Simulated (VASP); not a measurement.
Wanted: the native input for a VASP 6.6.1 run.

```
Task                   : relaxation of cell and atoms
Functional             : PBE
Potentials or basis    : VASP PAW PBE potentials, release 64 (Sc_sv, Al, N)
Cutoff                 : 600 eV
k mesh                 : 4 × 4 × 2
Occupations            : gaussian, width 0.15 eV
Spin                   : no spin polarisation
Dipole correction      : no
Further INCAR settings : ALGO = Normal; EDIFF = 1e-07; IBRION = 2; EDIFFG = -0.08; NSW = 36; ISIF = 3
```

The structure of ScAl2N3 lies in POSCAR:

```
ScAl2N3
1.0
    3.5388862100      0.0000000000      0.0000000000
   -1.7694431000      3.0647653600      0.0000000000
    0.0000000000      0.0000000000      7.2954155600
Sc Al N
1 2 3
Direct
    0.0000000000      0.0000000000      0.0000000000
    0.0000000000      0.0000000000      0.7153480900
    0.0000000000      0.0000000000      0.2846519100
    0.3333333300      0.6666666700      0.0000000000
    0.6666666700      0.3333333300      0.0000000000
    0.0000000000      0.0000000000      0.5000000000
```

The cell was generated, and may not be a known phase.

These files were run (other wordings do the same):

INCAR

```
SYSTEM = ScAl2N3
PREC = Accurate
ENCUT = 600
EDIFF = 1E-7
ISMEAR = 0
SIGMA = 0.15
LREAL = .False.
LASPH = .True.
NELM = 120
ALGO = Normal
ISIF = 3
LWAVE = .False.
LCHARG = .False.
GGA = PE
IBRION = 2
NSW = 36
EDIFFG = -0.08
GGA_COMPAT = .False.
NELMIN = 4
```

KPOINTS

```
Automatic mesh
0
Gamma
  4 4 2
  0 0 0
```

Potentials or basis: VASP PAW PBE potentials, release 64 (Sc_sv, Al, N).

Command:

```console
$ cat potpaw_PBE.64/Sc_sv/POTCAR potpaw_PBE.64/Al/POTCAR potpaw_PBE.64/N/POTCAR > POTCAR
$ mpirun -np 1 vasp_std > vasp.out
```

It gave:

```json
{"Relaxed volume": "19.65 Å³/atom", "Relaxed cell": "a = 3.814 Å, b = 3.814 Å, c = 9.356 Å, α = 90.00°, β = 90.00°, γ = 120.00°", "Space group after relaxing (to 0.1 Å)": "P6/mmm (No. 191)", "Energy gained by relaxing": "983.7 meV/atom", "Ionic steps": "9", "Pressure after relaxing": "-0.2 GPa", "Largest force after relaxing": "0.030 eV/Å", "Band gap on the k mesh": "zero (bands 16 and 17 overlap by 1.33 eV)"}
```

Caveat: the k points lie up to 0.48 Å⁻¹ apart in the final cell, too coarse for converged energies and pressures of a metal; the volume moved by over 15 % at a fixed basis, so the end points are rough.

It took 3.4 min on 1 thread of Intel(R) Xeon(R) Processor (Emerald Rapids), with other jobs on the host, peak memory 0.22 GiB.
